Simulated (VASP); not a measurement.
Au:

```
Au
1.0
     0.00000    2.04000    2.04000
     2.04000    0.00000    2.04000
     2.04000    2.04000    0.00000
Au
1
Direct
  0.00000 0.00000 0.00000
```

| Item | Value |
| --- | --- |
| Program | VASP 6.6.1 |
| Task | relaxation of cell and atoms |
| Functional | PBE |
| Dispersion | D4 |
| Potentials or basis | VASP PAW PBE potentials, release 64 (Au) |
| Cutoff | 500 eV |
| k mesh | 18 × 18 × 18 |
| Occupations | gaussian, width 0.1 eV |
| Spin | no spin polarisation |

At the start: pressure 3.2 GPa; volume 16.98 Å³/atom.

Problem. Where does the relaxation end?

Solution. Over 3 steps the energy falls by 3.1 meV/atom and the volume is 17.30 Å³/atom (+1.9 %); space group Fm-3m (No. 225, to 0.1 Å) before and after.

The path:
```tsv
step	energy change (eV)	largest force (eV/Å)	pressure (GPa)	volume (Å³)
1	0.0000	0.0000	3.23	16.98
2	0.0047	0.0000	-4.54	17.83
3	-0.0031	0.0000	-0.02	17.30
```

Final structure:
```cif
data_structure
_symmetry_space_group_name_H-M 'P 1'
_symmetry_Int_Tables_number 1
_cell_length_a 2.9032
_cell_length_b 2.9032
_cell_length_c 2.9032
_cell_angle_alpha 60.000
_cell_angle_beta 60.000
_cell_angle_gamma 60.000
_cell_volume 17.30
loop_
_atom_site_label
_atom_site_type_symbol
_atom_site_fract_x
_atom_site_fract_y
_atom_site_fract_z
_atom_site_occupancy
Au1 Au 0.00000 0.00000 0.00000 1
```

Timing: the PBE+D4 cell relaxation behind this took 71 s on one MPI rank of Intel Xeon 8481C. The command was `mpirun -np 1 vasp_std > vasp.out`. The host was shared with other jobs, which can slow a run.
